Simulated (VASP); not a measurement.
The system is Na.

```xyz
2
Lattice="3.7670 0.0000 0.0000 -1.8835 3.2623 0.0000 0.0000 0.0000 6.1540" Properties=species:S:1:pos:R:3 pbc="T T T"
Na    0.0000    2.1749    1.5385
Na    1.8835    1.0874    4.6155
```

This isn't the form of Na at room conditions, which is bcc.

Base run:

- Program: VASP 6.6.1
- Functional: LDA
- Potentials or basis: VASP PAW LDA potentials, release 64 (Na_pv)
- Cutoff: 500 eV
- k mesh: 8 × 8 × 4
- Occupations: methfessel-paxton, width 0.1 eV
- Spin: no spin polarisation

Its results: band gap on the k mesh zero (bands 7 and 8 overlap by 3.89 eV); pressure -0.9 GPa.

The run is repeated on the same cell with these changes: functional from LDA to BLYP; potentials or basis from VASP PAW LDA potentials, release 64 (Na_pv) to VASP PAW PBE potentials, release 64 (Na_pv). What comes out?

Band gap on the k mesh zero (bands 7 and 8 overlap by 3.92 eV); pressure -0.1 GPa.

Caveats: the PAW data sets were made with another functional, which shifts forces and pressure a little (at least some runs).

Wall times with 2 atoms in the input: LDA single point, 18 s; BLYP single point, 32 s. They ran on one MPI rank of Intel Xeon 8481C. Launch command: `mpirun -np 1 vasp_std > vasp.out`. This isn't a like-for-like benchmark. The hosts were shared with other jobs, which can slow a run.
